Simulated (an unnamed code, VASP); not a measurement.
## One calculation of KTaO3, two programs

```xyz
5
Lattice="3.9901 0.0000 0.0000 0.0000 3.9901 0.0000 0.0000 0.0000 3.9901" Properties=species:S:1:pos:R:3 pbc="T T T"
K     1.9951    1.9951    1.9951
Ta    0.0000    0.0000    0.0000
O     1.9951    0.0000    0.0000
O     0.0000    1.9951    0.0000
O     0.0000    0.0000    1.9951
```

Alike in both runs: task single point; functional PBEsol; k mesh 4 × 4 × 4; occupations methfessel-paxton of order 1, width 0.5 eV; no spin polarisation.

|  | VASP | unnamed code |
| --- | --- | --- |
| version | VASP 6.6.1 | unnamed code |
| potentials or method | VASP PAW PBE potentials, release 64 (K_sv, Ta_pv, O) | plane waves |
| plane-wave cutoff (eV) | 600 | 420 |
| valence electrons in the cell | 38 | 40 |

```tsv
	VASP	unnamed code	unnamed code less VASP
pressure (GPa)	-0.2	-0.7	-0.47
```

VASP's potentials were made for PBE, not for PBEsol. With one functional, cell and mesh, what is left measures potentials, basis and numerics. VASP's potentials hold 38 valence electrons a cell and the unnamed code's 40, so a difference there can come from the potentials and not from the codes. The unnamed code's warnings: smearing energy in gap.

Spin-orbit coupling is off throughout.

How long it took:

- unnamed code: 0.69 s of wall time on 4 threads of an Arm Neoverse V1, started by `dft run input.yaml --threads 4 --pin off --max-ram 4608MiB --backend cpu --events-out ev --progress --plain --runs-dir out`.

Each run was timed once on a host shared with other jobs, which can slow it. A time includes anything else that the run computed. The unnamed code was a development build.
